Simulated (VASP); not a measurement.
# Al2O3 (R-3c) in VASP: single point with B3LYP

Aim: the single point of Al2O3 with B3LYP.

All numbers are computed with VASP 6.6.1; they aren't measurements. Logs are shortened: lines on timing, memory, paths and dates and some standing lists are left out, and cuts for length are marked.

### 1 The cell of the first run

The structure is trigonal, space group R-3c (No. 167). The conventional cell has a = 4.808 Å, b = 4.808 Å, c = 13.123 Å, α = 90.00°, β = 90.00°, γ = 120.00°. Within 2.5 Å of Al (site symmetry 3) lie 6 O at 1.87 to 1.99 Å. O (site symmetry 2) has 4 Al at 1.87 to 1.99 Å and 12 O at 2.55 to 2.90 Å within 2.9 Å.

### 2 Single point, B3LYP

The input, POSCAR:

```
Al2O3
1.0
    2.4039417600      1.3879164200      4.3742070900
   -2.4039417600      1.3879164250      4.3742070950
    0.0000000000     -2.7758328450      4.3742070950
Al O
4 6
Direct
    0.6478877100      0.6478877100      0.6478877100
    0.8521122900      0.8521122900      0.8521122900
    0.1478877100      0.1478877100      0.1478877100
    0.3521122900      0.3521122900      0.3521122900
    0.4438508600      0.0561491400      0.7500000000
    0.9438508600      0.2500000000      0.5561491400
    0.0561491400      0.7500000000      0.4438508600
    0.7500000000      0.4438508600      0.0561491400
    0.2500000000      0.5561491400      0.9438508600
    0.5561491400      0.9438508600      0.2500000000
```

The input, INCAR.step1:

```
PREC     = Accurate       # precision mode
ENCUT    = 520            # plane-wave cutoff, eV
EDIFF    = 1E-5           # SCF threshold, eV
ISMEAR   = -1             # smearing method
SIGMA    = 0.01           # smearing width, eV
LREAL    = F              # projectors in reciprocal space
LASPH    = T              # aspherical terms in the spheres
NELM     = 120            # most SCF steps
ALGO     = Normal         # electronic algorithm
ISIF     = 2              # what is computed and relaxed
LWAVE    = T              # write WAVECAR
GGA      = PE             # functional
NBANDS   = 35             # bands
GGA_COMPAT= F
```

The input, INCAR.step2:

```
PREC     = Accurate       # precision mode
ENCUT    = 520            # plane-wave cutoff, eV
EDIFF    = 1E-6           # SCF threshold, eV
ISMEAR   = -1             # smearing method
SIGMA    = 0.01           # smearing width, eV
LREAL    = F              # projectors in reciprocal space
LASPH    = T              # aspherical terms in the spheres
NELM     = 120            # most SCF steps
ALGO     = Normal         # electronic algorithm
ISIF     = 2              # what is computed and relaxed
LWAVE    = F              # write WAVECAR
LCHARG   = T              # write CHGCAR
GGA      = B3             # functional
LHFCALC  = T              # exact exchange
AEXX     = 0.2            # exact-exchange fraction
AGGAX    = 0.72         
AGGAC    = 0.81         
ALDAC    = 0.19         
PRECFOCK = Fast         
LELF     = T              # ELF
LVHAR    = T            
ISTART   = 1            
NBANDS   = 35             # bands
GGA_COMPAT= F
```

The input, KPOINTS:

```
Automatic mesh
0
Gamma
  1 2 2
  0.25 0.25 0.25
```

Potentials or basis: VASP PAW PBE potentials, release 64 (Al, O).

On the command line:

```sh
$ cat potpaw_PBE.64/Al/POTCAR potpaw_PBE.64/O/POTCAR > POTCAR
$ cp INCAR.step1 INCAR
$ mpirun -np 1 vasp_std > vasp.out
$ cp INCAR.step2 INCAR
$ mpirun -np 1 vasp_std > vasp.out
```

OUTCAR:

```text
PREC = Accurate
   ENCUT = 520
   EDIFF = 1E-6
   ISMEAR = -1
   LREAL = F
   LASPH = T
   NELM = 120
   ISIF = 2
   GGA = B3
   LHFCALC = T
   AEXX = 0.2
   PRECFOCK = Fast
   ISTART = 1

 ion  position               nearest neighbor table
   1  0.648  0.648  0.648-   9 1.87   6 1.87  10 1.87   7 1.99   8 1.99   5 1.99   2 2.68   4 2.82
                             4 2.82   4 2.82   2 3.25   2 3.25   2 3.25
   2  0.852  0.852  0.852-   9 1.87  10 1.87   6 1.87   5 1.99   8 1.99   7 1.99   1 2.68   3 2.82
                             3 2.82   3 2.82   1 3.25   1 3.25   1 3.25
   3  0.148  0.148  0.148-   8 1.87   5 1.87   7 1.87  10 1.99   9 1.99   6 1.99   4 2.68   2 2.82
                             2 2.82   2 2.82   4 3.25   4 3.25   4 3.25
   4  0.352  0.352  0.352-   8 1.87   7 1.87   5 1.87   6 1.99   9 1.99  10 1.99   3 2.68   1 2.82
                             1 2.82   1 2.82   3 3.25   3 3.25   3 3.25
   5  0.444  0.056  0.750-   3 1.87   4 1.87   2 1.99   1 1.99
   6  0.944  0.250  0.556-   1 1.87   2 1.87   4 1.99   3 1.99
   7  0.056  0.750  0.444-   4 1.87   3 1.87   1 1.99   2 1.99
   8  0.750  0.444  0.056-   4 1.87   3 1.87   1 1.99   2 1.99
   9  0.250  0.556  0.944-   1 1.87   2 1.87   4 1.99   3 1.99
  10  0.556  0.944  0.250-   2 1.87   1 1.87   3 1.99   4 1.99

  LATTYP: Found a trigonal (rhomboedric) cell.
 ALAT       =     5.1806308205
 COS(alpha) =     0.5693617618

  Lattice vectors:

 A1 = (   2.4039417600,   1.3879164200,   4.3742070900)
 A2 = (  -2.4039417600,   1.3879164250,   4.3742070950)
 A3 = (   0.0000000000,  -2.7758328450,   4.3742070950)

Analysis of symmetry for initial positions (statically):
=====================================================================
 Subroutine PRICEL returns:
 Original cell was already a primitive cell.

 Routine SETGRP: Setting up the symmetry group for a
 trigonal (rhombohedral) supercell.

 Subroutine GETGRP returns: Found 12 space group operations
 (whereof  6 operations were pure point group operations)
 out of a pool of 12 trial point group operations.

The static configuration has the point symmetry S_6 .
 The point group associated with its full space group is D_3d.

Analysis of symmetry for dynamics (positions and initial velocities):
=====================================================================
 Subroutine PRICEL returns:
 Original cell was already a primitive cell.

 Routine SETGRP: Setting up the symmetry group for a
 trigonal (rhombohedral) supercell.

 Subroutine GETGRP returns: Found 12 space group operations
 (whereof  6 operations were pure point group operations)
 out of a pool of 12 trial point group operations.

The dynamic configuration has the point symmetry S_6 .
 The point group associated with its full space group is D_3d.

 Subroutine INISYM returns: Found 12 space group operations
 (whereof  6 operations are pure point group operations),
 and found     1 'primitive' translations

----------------------------------------------------------------------------------------

                                     Primitive cell

  volume of cell :      87.5665

  direct lattice vectors                    reciprocal lattice vectors
     2.403941760  1.387916420  4.374207090     0.207991728  0.120084080  0.076204287
    -2.403941760  1.387916425  4.374207095    -0.207991728  0.120084080  0.076204287
     0.000000000 -2.775832845  4.374207095    -0.000000000 -0.240168160  0.076204287

  length of vectors
     5.180630815  5.180630820  5.180630820     0.251967932  0.251967931  0.251967931

  position of ions in fractional coordinates (direct lattice)
     0.647887710  0.647887710  0.647887710
     0.852112290  0.852112290  0.852112290
     0.147887710  0.147887710  0.147887710
     0.352112290  0.352112290  0.352112290
     0.443850860  0.056149140  0.750000000
     0.943850860  0.250000000  0.556149140
     0.056149140  0.750000000  0.443850860
     0.750000000  0.443850860  0.056149140
     0.250000000  0.556149140  0.943850860
     0.556149140  0.943850860  0.250000000

[... 37 lines left out ...]
|           W    W   A  A   R    R  NN   N  II  NN   N  G    G  !!!           |
|           W    W  A    A  R    R  N N  N  II  N N  N  G       !!!           |
|           W WW W  AAAAAA  RRRRR   N  N N  II  N  N N  G  GGG   !            |
|           WW  WW  A    A  R   R   N   NN  II  N   NN  G    G                |
|           W    W  A    A  R    R  N    N  II  N    N   GGGG   !!!           |
|                                                                             |
|     Your reciprocal lattice and k-lattice belong to different lattice       |
|     classes:                                                                |
|                                                                             |
|        The reciprocal lattice is rhombohedral (trigonal),                   |
|        whereas your k-lattice is base-centered monoclinic.                  |
|                                                                             |
|     Results are often still useful ...                                      |
|                                                                             |
 -----------------------------------------------------------------------------

 WARNING: IBZKPT: internal override: KBLOWUP is changed to .FALSE.
      ... skipping the blow-up phase ...

 Subroutine IBZKPT returns following result:
 ===========================================

 Found      3 irreducible k-points:

 Following reciprocal coordinates:
            Coordinates               Weight
  0.250000  0.125000  0.125000      1.000000
  0.250000 -0.375000  0.125000      2.000000
  0.250000 -0.375000 -0.375000      1.000000
   k-points           NKPTS =      3   k-points in BZ     NKDIM =      4   number of bands    NBANDS=     35
   number of dos      NEDOS =    301   number of ions     NIONS =     10
   total plane-waves  NPLWV =  64000
   dimension x,y,z NGX =    40 NGY =   40 NGZ =   40
   dimension x,y,z NGXF=    80 NGYF=   80 NGZF=   80
   ions per type =               4   6
   NGX,Y,Z   is equivalent  to a cutoff of  12.84, 12.84, 12.84 a.u.
   NGXF,Y,Z  is equivalent  to a cutoff of  25.67, 25.67, 25.67 a.u.
 SYSTEM =  unknown system
   PREC   = accura    normal or accurate (medium, high low for compatibility)
   ISTART =      1    job   : 0-new  1-cont  2-samecut
   ICHARG =      0    charge: 1-file 2-atom 10-const
   ISPIN  =      1    spin polarized calculation?
   LNONCOLLINEAR =      F non collinear calculations
   LSORBIT =      F    spin-orbit coupling
   LASPH  =      T    aspherical Exc in radial PAW
   ENCUT  =  520.0 eV  38.22 Ry    6.18 a.u.   9.63  9.63  9.63*2*pi/ulx,y,z
   NELM   =    120;   NELMIN=  2; NELMDL=  0     # of ELM steps
   EDIFF  = 0.1E-05   stopping-criterion for ELM
   LREAL  =      F    real-space projection
   EDIFFG = 0.1E-04   stopping-criterion for IOM
   NSW    =      0    number of steps for IOM
   IBRION =     -1    ionic relax: 0-MD 1-quasi-New 2-CG
   NFREE  =      0    steps in history (QN), initial steepest desc. (CG)
   ISIF   =      2    stress and relaxation
   ISYM   =      3    0-nonsym 1-usesym 2-fastsym
   POTIM  = 0.5000    time-step for ionic-motion
   TEBEG  =    0.0;   TEEND  =   0.0 temperature during run
   PSTRESS=    0.0 pullay stress
   NELECT =      48.0000    total number of electrons
   NUPDOWN=      -1.0000    fix difference up-down
   EMIN   =  10.00;   EMAX   =-10.00  energy-range for DOS
   EFERMI =   0.00;   METHOD = LEGACY
   ISMEAR =    -1;   SIGMA  =   0.01  broadening in eV -4-tet -1-fermi 0-gaus
   EFERMI_NEDOS =   21; number of points for ismear=-14 and -15
   IALGO  =     38    algorithm
   IMIX   =      1    mixing-type and parameters
     AMIX     =   0.40;   BMIX     =  1.00
     AMIX_MAG =   1.60;   BMIX_MAG =  1.00
  volume/ion in A,a.u.               =       8.76        59.09
  Fermi-wavevector in a.u.,A,eV,Ry     =   1.339808  2.531870 24.423628  1.795086
  Thomas-Fermi vector in A             =   2.468171
   LORBIT       =      0    0 simple, 1 ext, 2 COOP (PROOUT), +10 PAW based schemes
   GGA     = B3    functional components
   LHFCALC =     T    Hartree Fock is set to
   PRECFOCK=fast      Normal, Fast or Accurate (Low or Medium for compatibility)
   ENCUT4O =  -1.0   cutoff for four orbital integrals eV
   NKREDX  =     1    reduce k-point grid by
   NKREDY  =     1    reduce k-point grid by
   NKREDZ  =     1    reduce k-point grid by
   AEXX    =    0.2000 exact exchange contribution
   HFSCREEN=    0.0000 screening length (either q_TF or 0.3 A-1)
   HFSCREENC=   0.0000 screening length for correlation (either q_TF or 0.3 A-1)
   ENCUTFOCK=  -1.0 apply spherical cutoff to Coloumb kernel
   IVDW    =     0    specifies the selected vdW correction
   LEPSILON=     F    determine dielectric tensor
   LRPA    =     F    only Hartree local field effects (RPA)
 non-spin polarized calculation
  energy-cutoff  :      520.00
  volume of cell :       87.57
 maximum number of plane-waves:      2366
 NGX is ok and might be reduce to    40

 number of electron      48.0000008 magnetization

 Free energy of the ion-electron system (eV)
  ---------------------------------------------------
  ext. energy  EPLUGINS =         0.00000000
  ---------------------------------------------------
  free energy    TOTEN  =       -88.60016842 eV

  energy without entropy =      -88.60016842  energy(sigma->0) =      -88.60016842

 E-fermi :   4.7086     XC(G=0):  -9.2315

 val. band max:        4.4306875143   @ k =   0.2500   0.1250   0.1250
 cond. band min:      13.6108045700   @ k =   0.2500   0.1250   0.1250
 fundamental gap:      9.1801170556
 Fermi energy:         4.7085859980

 k-point     1 :       0.2500    0.1250    0.1250
  band No.  band energies     occupation
      1     -15.4348      2.00000
      2     -13.5273      2.00000
      3     -13.1706      2.00000
      4     -13.0056      2.00000
      5     -12.8566      2.00000
      6     -12.7174      2.00000
[... 103 lines left out ...]
     34      20.0424      0.00000
     35      20.6800      0.00000

------------------------ aborting loop because EDIFF is reached ----------------------------------------

  FORCE on cell =-STRESS in cart. coord.  units (eV):
  Direction    XX          YY          ZZ          XY          YZ          ZX
  --------------------------------------------------------------------------------------
  -------------------------------------------------------------------------------------
  Total       -2.1546807     -2.1546807     -1.7246298      0.0000000      0.0000000      0.0000000
  in kB      -39.4235441    -39.4235441    -31.5550310      0.0000000      0.0000000      0.0000000
  external PRESSURE =     -36.8007064 kB  Pullay stress =       0.0000000 kB

 VOLUME and BASIS-vectors are now :
 -----------------------------------------------------------------------------
  energy-cutoff  :      520.00
  volume of cell :       87.57
      direct lattice vectors                 reciprocal lattice vectors
     2.403941760  1.387916420  4.374207090     0.207991728  0.120084080  0.076204287
    -2.403941760  1.387916425  4.374207095    -0.207991728  0.120084080  0.076204287
     0.000000000 -2.775832845  4.374207095    -0.000000000 -0.240168160  0.076204287

 POSITION                                       TOTAL-FORCE (eV/Angst)
 -----------------------------------------------------------------------------------
      0.00000      0.00000      8.50199        -0.000000     -0.000000     -0.034483
      0.00000      0.00000     11.18195         0.000000     -0.000000      0.034483
      0.00000     -0.00000      1.94067        -0.000000     -0.000000     -0.034483
      0.00000     -0.00000      4.62064        -0.000000      0.000000      0.034483
      0.93201     -1.38792      5.46776         0.001925     -0.000000     -0.000000
      1.66798      0.11319      7.65486         0.000963      0.001667     -0.000000
     -1.66798     -0.11319      5.46776        -0.000963     -0.001667      0.000000
      0.73596      1.50110      5.46776        -0.000963      0.001667     -0.000000
     -0.73596     -1.50110      7.65486         0.000963     -0.001667     -0.000000
     -0.93201      1.38792      7.65486        -0.001925      0.000000      0.000000
 -----------------------------------------------------------------------------------
    total drift:                                0.000001     -0.000000     -0.000002

  FREE ENERGIE OF THE ION-ELECTRON SYSTEM (eV)
  ---------------------------------------------------
  free  energy   TOTEN  =       -88.6001684203 eV

  energy  without entropy=      -88.6001684203  energy(sigma->0) =      -88.60016842
```

It used 140 s of CPU time on 1 thread of Intel Xeon 8481C (shared host).

What came out:

```
Free energy            : -88.6002 eV
Pressure               : -3.7 GPa
Largest force          : 0.034 eV/Å
Band gap on the k mesh : 9.18 eV
```

Forces in eV/Å, atoms in the order of the input:
```
Al   0.000  0.000 -0.034
Al   0.000  0.000  0.034
Al   0.000  0.000 -0.034
Al   0.000  0.000  0.034
O    0.002  0.000  0.000
O    0.001  0.002  0.000
O   -0.001 -0.002  0.000
O   -0.001  0.002  0.000
O    0.001 -0.002  0.000
O   -0.002  0.000  0.000
```

Stress tensor (GPa, compression positive):
```
-3.94  0.00  0.00
 0.00 -3.94  0.00
 0.00  0.00 -3.16
```

Levels at points of the mesh, in eV from the valence-band top:
| k point | band 22 | band 23 | band 24 | band 25 | band 26 | band 27 |
| --- | --- | --- | --- | --- | --- | --- |
| (0.25, 0.12, 0.12) | -0.45 | 0.00 | 0.00 | 9.18 | 11.79 | 12.77 |

Caveat: the k points lie up to 0.61 Å⁻¹ apart; the PAW data sets were made with another functional, which shifts forces and pressure a little; a shifted mesh leaves out Γ, where band edges can lie. A k mesh can miss the band edges.
